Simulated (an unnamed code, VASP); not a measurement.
Cu3O2 in VASP and in the unnamed code

Contents of INCAR:

```
SYSTEM = Cu3O2
  PREC = Accurate
  ENCUT = 520
  EDIFF = 1E-6
  ISMEAR = 0
  SIGMA = 0.15
  LREAL = .False.
  LASPH = .True.
  NELM = 60
  ALGO = Normal
  ISIF = 2
  LWAVE = .False.
  LCHARG = .False.
  GGA = PE
  NBANDS = 30
```

KPOINTS

```
regular mesh
0
Gamma
  14 14 14
  0 0 0
```

POSCAR

```
Cu3O2
1.0
   -2.0740000000      2.0740000000      3.5728500000
    2.0740000000     -2.0740000000      3.5728500000
    2.0740000000      2.0740000000     -3.5728500000
Cu O
3 2
Direct
    0.2500000000      0.7500000000      0.5000000000
    0.7500000000      0.2500000000      0.5000000000
    0.0000000000      0.0000000000      0.0000000000
    0.0000000000      0.5000000000      0.5000000000
    0.5000000000      0.0000000000      0.5000000000
```

Input for the unnamed code:

```yaml
crystal:
  lattice:
    - [-2.074, 2.074, 3.57285]
    - [2.074, -2.074, 3.57285]
    - [2.074, 2.074, -3.57285]
  atoms:
    - { symbol: Cu, position: [0.25, 0.75, 0.5] }
    - { symbol: Cu, position: [0.75, 0.25, 0.5] }
    - { symbol: Cu, position: [0.0, 0.0, 0.0] }
    - { symbol: O, position: [0.0, 0.5, 0.5] }
    - { symbol: O, position: [0.5, 0.0, 0.5] }
basis:
  ecutwfc: 520.0
kpoints:
  mp_grid: { grid: [14, 14, 14] }
hamiltonian:
  xc: pbe
  pseudopotentials: { kind: paw, paw: { folder: soft_1 } }
scf:
  occupations: { method: gaussian, width: 0.15 }
output:
  forces: true
  stress: true
  eigenvalues: true
```

Alike in both runs: task single point; functional PBE; k mesh 14 × 14 × 14; occupations gaussian, width 0.15 eV; no spin polarisation.

|  | VASP | unnamed code |
| --- | --- | --- |
| version | VASP 6.6.1 | unnamed code |
| potentials or method | VASP PAW PBE potentials, release 64 (Cu, O) | scalar-relativistic, plane waves, PAW |
| plane-wave cutoff (eV) | 520 | 520 |
| valence electrons in the cell | 45 | 69 |

The unnamed code gave:

```
gap on the k mesh at the Fermi level (eV)                     : none
pressure (GPa)                                                : 3.0
traceless stress, the component that is largest in VASP (GPa) : 8.48
```

Task: Estimate VASP's values.

Result: gap on the k mesh at the Fermi level (eV): none; pressure (GPa): 3.8; traceless stress, the component that is largest in VASP (GPa): 9.53.

A gap of «none» marks a metal or a gap that the smearing closes. The functional is the same, so the differences come from potentials, cutoffs and numerics. VASP's potentials hold 45 valence electrons a cell and the unnamed code's 69, so a difference there can come from the potentials and not from the codes.

Run times:

|  | VASP | unnamed code |
| --- | --- | --- |
| wall time | not given | 15 s |
| run on | 1 core | 4 threads |
| processor | Intel Xeon 6975P-C (Granite Rapids) | Arm Neoverse V2 |
| launch command | `mpirun -np 1 vasp_std > vasp.out` | `dft run input.yaml --threads 4 --pin off --max-ram 8192MiB --backend cpu --events-out ev --progress --plain --runs-dir out` |

Each run was timed once on a shared host, so it is rough. A run may also have computed things that aren't shown. The unnamed code was a development build.
